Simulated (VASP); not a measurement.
# Al2GaSb3 (P3m1) in VASP: single point with PBE

Aim: the single point of Al2GaSb3 with PBE.

Program: VASP 6.6.1. These are calculated values, not measurements. Logs are shortened: lines on timing, memory, paths and dates and some standing lists are left out, and cuts for length are marked.

## 1. The cell of the first run

The structure is trigonal, space group P3m1 (No. 156). The conventional cell has a = 4.386 Å, b = 4.386 Å, c = 21.672 Å, α = 90.00°, β = 90.00°, γ = 120.00°. Within 3.5 Å of Al (site symmetry 3m) lie 4 Sb at 2.69 to 2.70 Å. Al (site symmetry 3m) has 4 Sb at 2.69 to 2.71 Å within 3.5 Å. Al (site symmetry 3m) has 4 Sb at 2.69 to 2.70 Å within 3.5 Å. Al (site symmetry 3m) has 4 Sb at 2.69 to 2.71 Å within 3.5 Å. Within 3.5 Å of Ga (site symmetry 3m) lie 4 Sb at 2.69 to 2.70 Å. Within 3.5 Å of Ga (site symmetry 3m) lie 4 Sb at 2.69 to 2.70 Å. Within 3.5 Å of Sb (site symmetry 3m) lie 4 Al at 2.69 to 2.70 Å. Sb (site symmetry 3m) has 4 Ga at 2.69 to 2.70 Å within 3.5 Å.

## 2. Single point, PBE

Input file INCAR:

```
SYSTEM = Al2GaSb3
PREC = Accurate ; ENCUT = 500
EDIFF = 1E-6 ; ISMEAR = 0
SIGMA = 0.1 ; LREAL = .False.
LASPH = .True. ; NELM = 120
ALGO = Normal ; ISIF = 2
LWAVE = .False. ; LCHARG = .False.
GGA = PE ; NBANDS = 46
GGA_COMPAT = .False.
```

Input file KPOINTS:

```
regular mesh
0
Gamma
  6 6 1
  0 0 0
```

Input file POSCAR:

```
Al2GaSb3
1.0
    4.3857226000      0.0000000000      0.0000000000
   -2.1928613000      3.7981472000      0.0000000000
    0.0000000000      0.0000000000     21.6720610000
Al Ga Sb
4 2 6
Direct
    0.0000000000      0.0000000000      0.1668620000
    0.0000000000      0.0000000000      0.8331120000
    0.6666667000      0.3333333000      0.0000470000
    0.6666667000      0.3333333000      0.3336130000
    0.0000000000      0.0000000000      0.5005280000
    0.6666667000      0.3333333000      0.6667590000
    0.0000000000      0.0000000000      0.2916330000
    0.0000000000      0.0000000000      0.6250100000
    0.0000000000      0.0000000000      0.9579790000
    0.6666667000      0.3333333000      0.1248180000
    0.6666667000      0.3333333000      0.4584980000
    0.6666667000      0.3333333000      0.7913410000
```

Potentials or basis: VASP PAW PBE potentials, release 64 (Al, Ga_d, Sb).

The run is started by

```sh
$ cat potpaw_PBE.64/Al/POTCAR potpaw_PBE.64/Ga_d/POTCAR potpaw_PBE.64/Sb/POTCAR > POTCAR
$ mpirun -np 1 vasp_std > vasp.out
```

OUTCAR:

```text
SYSTEM = Al2GaSb3
   PREC = Accurate
   ENCUT = 500
   EDIFF = 1E-6
   ISMEAR = 0
   LREAL = .False.
   LASPH = .True.
   NELM = 120
   ISIF = 2
   GGA = PE

 ion  position               nearest neighbor table
   1  0.000  0.000  0.167-  10 2.69  10 2.69  10 2.69   7 2.70
   2  0.000  0.000  0.833-  12 2.69  12 2.69  12 2.69   9 2.71
   3  0.667  0.333  0.000-   9 2.69   9 2.69   9 2.69  10 2.70
   4  0.667  0.333  0.334-   7 2.69   7 2.69   7 2.69  11 2.71
   5  0.000  0.000  0.501-  11 2.69  11 2.69  11 2.69   8 2.70
   6  0.667  0.333  0.667-   8 2.69   8 2.69   8 2.69  12 2.70
   7  0.000  0.000  0.292-   4 2.69   4 2.69   4 2.69   1 2.70
   8  0.000  0.000  0.625-   6 2.69   6 2.69   6 2.69   5 2.70
   9  0.000  0.000  0.958-   3 2.69   3 2.69   3 2.69   2 2.71
  10  0.667  0.333  0.125-   1 2.69   1 2.69   1 2.69   3 2.70
  11  0.667  0.333  0.458-   5 2.69   5 2.69   5 2.69   4 2.71
  12  0.667  0.333  0.791-   2 2.69   2 2.69   2 2.69   6 2.70

  LATTYP: Found a hexagonal cell.
 ALAT       =     4.3857226000
 C/A-ratio  =     4.9415029122

  Lattice vectors:

 A1 = (   4.3857226000,   0.0000000000,   0.0000000000)
 A2 = (  -2.1928613000,   3.7981472000,   0.0000000000)
 A3 = (   0.0000000000,   0.0000000000,  21.6720610000)

Analysis of symmetry for initial positions (statically):
=====================================================================
 Subroutine PRICEL returns:
 Original cell was already a primitive cell.

 Routine SETGRP: Setting up the symmetry group for a
 hexagonal supercell.

 Subroutine GETGRP returns: Found  6 space group operations
 (whereof  6 operations were pure point group operations)
 out of a pool of 24 trial point group operations.

The static configuration has the point symmetry C_3v.

Analysis of symmetry for dynamics (positions and initial velocities):
=====================================================================
 Subroutine PRICEL returns:
 Original cell was already a primitive cell.

 Routine SETGRP: Setting up the symmetry group for a
 hexagonal supercell.

 Subroutine GETGRP returns: Found  6 space group operations
 (whereof  6 operations were pure point group operations)
 out of a pool of 24 trial point group operations.

The dynamic configuration has the point symmetry C_3v.

 Subroutine INISYM returns: Found  6 space group operations
 (whereof  6 operations are pure point group operations),
 and found     1 'primitive' translations

----------------------------------------------------------------------------------------

                                     Primitive cell

  volume of cell :     361.0050

  direct lattice vectors                    reciprocal lattice vectors
     4.385722600  0.000000000  0.000000000     0.228012597  0.131643134  0.000000000
    -2.192861300  3.798147200  0.000000000     0.000000000  0.263286268  0.000000000
     0.000000000  0.000000000 21.672061000     0.000000000  0.000000000  0.046142358

  length of vectors
     4.385722600  4.385722613 21.672061000     0.263286268  0.263286268  0.046142358

  position of ions in fractional coordinates (direct lattice)
     0.000000000  0.000000000  0.166862000
     0.000000000  0.000000000  0.833112000
     0.666666700  0.333333300  0.000047000
     0.666666700  0.333333300  0.333613000
     0.000000000  0.000000000  0.500528000
     0.666666700  0.333333300  0.666759000
     0.000000000  0.000000000  0.291633000
     0.000000000  0.000000000  0.625010000
     0.000000000  0.000000000  0.957979000
     0.666666700  0.333333300  0.124818000
     0.666666700  0.333333300  0.458498000
     0.666666700  0.333333300  0.791341000

  ion indices of the primitive-cell ions
   primitive index   ion index
                 1           1
                 2           2
                 3           3
                 4           4
                 5           5
                 6           6
                 7           7
                 8           8
                 9           9
                10          10
                11          11
                12          12

----------------------------------------------------------------------------------------

 KPOINTS: regular mesh

Automatic generation of k-mesh.
 Grid dimensions read from file:
 generate k-points for:    6    6    1

 Generating k-lattice:

  Cartesian coordinates                     Fractional coordinates (reciprocal lattice)
     0.038002100  0.021940522  0.000000000     0.166666667 -0.000000000  0.000000000
     0.000000000  0.043881045  0.000000000     0.000000000  0.166666667  0.000000000
     0.000000000  0.000000000  0.046142358     0.000000000  0.000000000  1.000000000

  Length of vectors
     0.043881045  0.043881045  0.046142358

  Shift w.r.t. Gamma in fractional coordinates (k-lattice)
     0.000000000  0.000000000  0.000000000

 Subroutine IBZKPT returns following result:
 ===========================================

 Found      7 irreducible k-points:

 Following reciprocal coordinates:
            Coordinates               Weight
  0.000000  0.000000  0.000000      1.000000
  0.166667  0.000000  0.000000      6.000000
  0.333333  0.000000  0.000000      6.000000
  0.500000 -0.000000  0.000000      3.000000
  0.166667  0.166667  0.000000      6.000000
  0.333333  0.166667  0.000000     12.000000
  0.333333  0.333333  0.000000      2.000000
   k-points           NKPTS =      7   k-points in BZ     NKDIM =      7   number of bands    NBANDS=     46
   number of dos      NEDOS =    301   number of ions     NIONS =     12
   total plane-waves  NPLWV = 163840
   dimension x,y,z NGX =    32 NGY =   32 NGZ =  160
   dimension x,y,z NGXF=    64 NGYF=   64 NGZF=  320
   ions per type =               4   2   6
   NGX,Y,Z   is equivalent  to a cutoff of  12.13, 12.13, 12.27 a.u.
   NGXF,Y,Z  is equivalent  to a cutoff of  24.26, 24.26, 24.55 a.u.
 SYSTEM =  Al2GaSb3
   PREC   = accura    normal or accurate (medium, high low for compatibility)
   ISTART =      0    job   : 0-new  1-cont  2-samecut
   ICHARG =      2    charge: 1-file 2-atom 10-const
   ISPIN  =      1    spin polarized calculation?
   LNONCOLLINEAR =      F non collinear calculations
   LSORBIT =      F    spin-orbit coupling
   LASPH  =      T    aspherical Exc in radial PAW
   ENCUT  =  500.0 eV  36.75 Ry    6.06 a.u.   8.00  8.00 39.51*2*pi/ulx,y,z
   NELM   =    120;   NELMIN=  2; NELMDL= -5     # of ELM steps
   EDIFF  = 0.1E-05   stopping-criterion for ELM
   LREAL  =      F    real-space projection
   EDIFFG = 0.1E-04   stopping-criterion for IOM
   NSW    =      0    number of steps for IOM
   IBRION =     -1    ionic relax: 0-MD 1-quasi-New 2-CG
   NFREE  =      0    steps in history (QN), initial steepest desc. (CG)
   ISIF   =      2    stress and relaxation
   ISYM   =      2    0-nonsym 1-usesym 2-fastsym
   POTIM  = 0.5000    time-step for ionic-motion
   TEBEG  =    0.0;   TEEND  =   0.0 temperature during run
   PSTRESS=    0.0 pullay stress
   NELECT =      68.0000    total number of electrons
   NUPDOWN=      -1.0000    fix difference up-down
   EMIN   =  10.00;   EMAX   =-10.00  energy-range for DOS
   EFERMI =   0.00;   METHOD = LEGACY
   ISMEAR =     0;   SIGMA  =   0.10  broadening in eV -4-tet -1-fermi 0-gaus
   EFERMI_NEDOS =   21; number of points for ismear=-14 and -15
   IALGO  =     38    algorithm
   IMIX   =      4    mixing-type and parameters
     AMIX     =   0.40;   BMIX     =  1.00
     AMIX_MAG =   1.60;   BMIX_MAG =  1.00
  volume/ion in A,a.u.               =      30.08       203.02
  Fermi-wavevector in a.u.,A,eV,Ry     =   0.938441  1.773395 11.982251  0.880671
  Thomas-Fermi vector in A             =   2.065653
   LORBIT       =      0    0 simple, 1 ext, 2 COOP (PROOUT), +10 PAW based schemes
   GGA     = PE    functional components
   LHFCALC =     F    Hartree Fock is set to
   AEXX    =    0.0000 exact exchange contribution
   IVDW    =     0    specifies the selected vdW correction
   LEPSILON=     F    determine dielectric tensor
   LRPA    =     F    only Hartree local field effects (RPA)
 non-spin polarized calculation
 Gauss-broadening in eV      SIGMA  =   0.10
  energy-cutoff  :      500.00
  volume of cell :      361.00
 maximum number of plane-waves:      9180
 NGX is ok and might be reduce to    32

 number of electron      68.0000009 magnetization

 Free energy of the ion-electron system (eV)
  ---------------------------------------------------
  ext. energy  EPLUGINS =         0.00000000
  ---------------------------------------------------
  free energy    TOTEN  =       -47.39993327 eV

  energy without entropy =      -47.39983240  energy(sigma->0) =      -47.39988283

 E-fermi :   4.7570     XC(G=0):  -8.6103

 val. band max:        4.5544352344   @ k =   0.0000   0.0000   0.0000
 cond. band min:       4.9445310075   @ k =   0.0000   0.0000   0.0000
 fundamental gap:      0.3900957731
 Fermi energy:         4.7570107076

 k-point     1 :       0.0000    0.0000    0.0000
  band No.  band energies     occupation
      1     -10.3551      2.00000
      2     -10.3421      2.00000
      3     -10.3352      2.00000
      4     -10.3352      2.00000
      5     -10.3288      2.00000
      6     -10.3288      2.00000
[... 38 lines left out ...]
     45       7.6005      0.00000
     46       7.6192      0.00000

 k-point     2 :       0.1667    0.0000    0.0000
  band No.  band energies     occupation
      1     -10.3581      2.00000
      2     -10.3431      2.00000
      3     -10.3372      2.00000
      4     -10.3325      2.00000
      5     -10.3271      2.00000
      6     -10.3260      2.00000
[... 38 lines left out ...]
     45       7.9185      0.00000
     46       8.2087      0.00000

 k-point     3 :       0.3333    0.0000    0.0000
  band No.  band energies     occupation
      1     -10.3655      2.00000
      2     -10.3498      2.00000
      3     -10.3367      2.00000
      4     -10.3279      2.00000
      5     -10.3224      2.00000
      6     -10.3209      2.00000
[... 38 lines left out ...]
     45       8.3036      0.00000
     46       8.4045      0.00000

 k-point     4 :       0.5000   -0.0000    0.0000
  band No.  band energies     occupation
      1     -10.3693      2.00000
      2     -10.3543      2.00000
      3     -10.3351      2.00000
      4     -10.3259      2.00000
      5     -10.3204      2.00000
      6     -10.3186      2.00000
[... 38 lines left out ...]
     45       7.8001      0.00000
     46       8.1249      0.00000

 k-point     5 :       0.1667    0.1667    0.0000
  band No.  band energies     occupation
      1     -10.3630      2.00000
      2     -10.3470      2.00000
      3     -10.3378      2.00000
      4     -10.3292      2.00000
      5     -10.3244      2.00000
      6     -10.3218      2.00000
[... 38 lines left out ...]
     45       8.1271      0.00000
     46       8.1446      0.00000

 k-point     6 :       0.3333    0.1667    0.0000
  band No.  band energies     occupation
      1     -10.3677      2.00000
      2     -10.3529      2.00000
      3     -10.3355      2.00000
      4     -10.3268      2.00000
      5     -10.3211      2.00000
      6     -10.3192      2.00000
[... 38 lines left out ...]
     45       8.1422      0.00000
     46       8.3648      0.00000

 k-point     7 :       0.3333    0.3333    0.0000
  band No.  band energies     occupation
      1     -10.3678      2.00000
      2     -10.3537      2.00000
      3     -10.3347      2.00000
      4     -10.3270      2.00000
      5     -10.3201      2.00000
      6     -10.3194      2.00000
[... 38 lines left out ...]
     45       9.5189      0.00000
     46       9.5389      0.00000

------------------------ aborting loop because EDIFF is reached ----------------------------------------

  FORCE on cell =-STRESS in cart. coord.  units (eV):
  Direction    XX          YY          ZZ          XY          YZ          ZX
  --------------------------------------------------------------------------------------
  -------------------------------------------------------------------------------------
  Total        0.3628231      0.3628231      0.1968838      0.0000000      0.0000000     -0.0000000
  in kB        1.6102466      1.6102466      0.8737905      0.0000000      0.0000000     -0.0000000
  external PRESSURE =       1.3647612 kB  Pullay stress =       0.0000000 kB

 VOLUME and BASIS-vectors are now :
 -----------------------------------------------------------------------------
  energy-cutoff  :      500.00
  volume of cell :      361.00
      direct lattice vectors                 reciprocal lattice vectors
     4.385722600  0.000000000  0.000000000     0.228012597  0.131643134  0.000000000
    -2.192861300  3.798147200  0.000000000     0.000000000  0.263286268  0.000000000
     0.000000000  0.000000000 21.672061000     0.000000000  0.000000000  0.046142358

 POSITION                                       TOTAL-FORCE (eV/Angst)
 -----------------------------------------------------------------------------------
      0.00000      0.00000      3.61624         0.000000      0.000000      0.008448
      0.00000      0.00000     18.05525         0.000000      0.000000      0.002383
      2.19286      1.26605      0.00102         0.000000      0.000000      0.006370
      2.19286      1.26605      7.23008         0.000000      0.000000      0.009433
      0.00000      0.00000     10.84747         0.000000      0.000000      0.002750
      2.19286      1.26605     14.45004        -0.000000     -0.000000     -0.001906
      0.00000      0.00000      6.32029         0.000000      0.000000     -0.006131
      0.00000      0.00000     13.54525         0.000000      0.000000     -0.006228
      0.00000      0.00000     20.76138         0.000000      0.000000     -0.002104
      2.19286      1.26605      2.70506         0.000000      0.000000     -0.005734
      2.19286      1.26605      9.93660         0.000000     -0.000000      0.000570
      2.19286      1.26605     17.14999        -0.000000      0.000000     -0.007851
 -----------------------------------------------------------------------------------
    total drift:                               -0.000171      0.000098     -0.001761

  FREE ENERGIE OF THE ION-ELECTRON SYSTEM (eV)
  ---------------------------------------------------
  free  energy   TOTEN  =       -47.3999332674 eV

  energy  without entropy=      -47.3998323970  energy(sigma->0) =      -47.39988283
```

Run time: 2.3 min. Hardware: 1 thread of Intel Xeon (Emerald Rapids), shared host; peak memory 0.46 GiB.

Results:

| Item | Value |
| --- | --- |
| Free energy | -47.3999 eV |
| Pressure | 0.1 GPa |
| Largest force | 0.009 eV/Å |
| Band gap on the k mesh | 0.39 eV |

Forces on the atoms (eV/Å):
```
Al   0.000  0.000  0.008
Al   0.000  0.000  0.002
Al   0.000  0.000  0.006
Al   0.000  0.000  0.009
Ga   0.000  0.000  0.003
Ga   0.000  0.000 -0.002
Sb   0.000  0.000 -0.006
Sb   0.000  0.000 -0.006
Sb   0.000  0.000 -0.002
Sb   0.000  0.000 -0.006
Sb   0.000  0.000  0.001
Sb   0.000  0.000 -0.008
```

Caveat: semilocal functionals underestimate gaps, and a narrow one can read as zero; spin-orbit coupling is left out, which moves the levels of the heavy elements. A k mesh can miss the band edges.
